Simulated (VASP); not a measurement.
Wanted: the native input for a VASP 6.6.1 run.

```yaml
Task: single point
Functional: PBE
Potentials_or_basis: VASP PAW PBE potentials, release 64 (Na_pv, H)
Cutoff: 500 eV
k_mesh: 4 × 4 × 4
Occupations: gaussian, width 0.1 eV
Spin: no spin polarisation
Dipole_correction: no
Further_INCAR_settings: ALGO = Normal; EDIFF = 1e-06; NBANDS = 18
```

The structure of NaH2 lies in POSCAR:

```
NaH2
1.0
    0.0000000000      3.2662369100      3.2662369100
    3.2662369100      0.0000000000      3.2662369100
    3.2662369100      3.2662369100      0.0000000000
Na H
2 4
Direct
    0.0000000000      0.0000000000      0.0000000000
    0.2500000000      0.2500000000      0.2500000000
    0.6250000000      0.6250000000      0.6250000000
    0.1250000000      0.6250000000      0.6250000000
    0.6250000000      0.6250000000      0.1250000000
    0.6250000000      0.1250000000      0.6250000000
```

The cell was generated, and may not be a known phase.

These files were run (other wordings do the same):

INCAR

```
PREC = Accurate ; ENCUT = 500
EDIFF = 1E-6 ; ISMEAR = 0
SIGMA = 0.1 ; LREAL = False
LASPH = True ; NELM = 120
ALGO = Normal ; ISIF = 2
LWAVE = False ; LCHARG = True
GGA = PE ; LELF = True
LVHAR = True ; NBANDS = 18
GGA_COMPAT = False
```

KPOINTS

```
regular mesh
0
Gamma
  4 4 4
```

Potentials or basis: VASP PAW PBE potentials, release 64 (Na_pv, H).

Run with:

```bash
$ cat potpaw_PBE.64/Na_pv/POTCAR potpaw_PBE.64/H/POTCAR > POTCAR
$ mpirun -np 1 vasp_std > vasp.out
```

Results of the run:

- Pressure: -3.3 GPa
- Band gap on the k mesh: zero (bands 9 and 10 overlap by 1.27 eV)

Caveat: the k points lie up to 0.42 Å⁻¹ apart, too coarse for converged energies and pressures of a metal.

Wall time 24 s on 1 thread of Intel Xeon 8481C, on a shared host, peak memory 0.19 GiB.
